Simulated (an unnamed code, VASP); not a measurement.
## One calculation of MoS2, two programs

INCAR

```
SYSTEM = MoS2
  PREC = Accurate
  ENCUT = 500
  EDIFF = 1E-6
  ISMEAR = 0
  SIGMA = 0.1
  LREAL = .FALSE.
  LASPH = .TRUE.
  NELM = 120
  ALGO = Normal
  ISIF = 2
  LWAVE = .FALSE.
  LCHARG = .FALSE.
  GGA = CA
  NBANDS = 20
  GGA_COMPAT = .FALSE.
```

File KPOINTS:

```
Automatic mesh
0
G
  8 8 2
  0 0 0
```

Contents of POSCAR:

```
MoS2
1.0
    3.1841260800      0.0000000000      0.0000000000
   -1.5920630400      2.7575340800      0.0000000000
    0.0000000000      0.0000000000     17.3345999500
Mo S
1 2
Direct
    0.0000000000      0.0000000000      0.0000000000
    0.3333333333      0.6666666667      0.0894929800
    0.3333333333      0.6666666667      0.9105070200
```

Input for the unnamed code:

```yaml
crystal:
  lattice:
    - [3.18412608, 0.0, 0.0]
    - [-1.59206304, 2.75753408, 0.0]
    - [0.0, 0.0, 17.33459995]
  atoms:
    - { symbol: Mo, position: [0.0, 0.0, 0.0] }
    - { symbol: S, position: [0.3333333333333333, 0.6666666666666666, 0.08949298] }
    - { symbol: S, position: [0.3333333333333333, 0.6666666666666666, 0.91050702] }
basis:
  ecutwfc: 550.0
kpoints:
  mp_grid:
    grid: [8, 8, 2]
hamiltonian:
  xc: lda
  pseudopotentials:
    kind: paw
scf:
  occupations:
    method: gaussian
  n_extra_bands: 6
output:
  eigenvalues: true
```

Alike in both runs: task single point; functional LDA; k mesh 8 × 8 × 2; no spin polarisation.

```csv
,VASP,unnamed code
version,VASP 6.6.1,unnamed code
potentials or method,"VASP PAW LDA potentials, release 64 (Mo_sv, S), cutoff 500 eV","plane waves, PAW"
occupations,"gaussian, width 0.1 eV",gaussian
valence electrons in the cell,26,26
```

```tsv
	VASP	unnamed code	unnamed code less VASP
gap on the k mesh at the Fermi level (eV)	1.78	1.77	-0.012
```

LDA's correlation is that of Perdew and Zunger in VASP and of Perdew and Wang (1992) in the unnamed code.
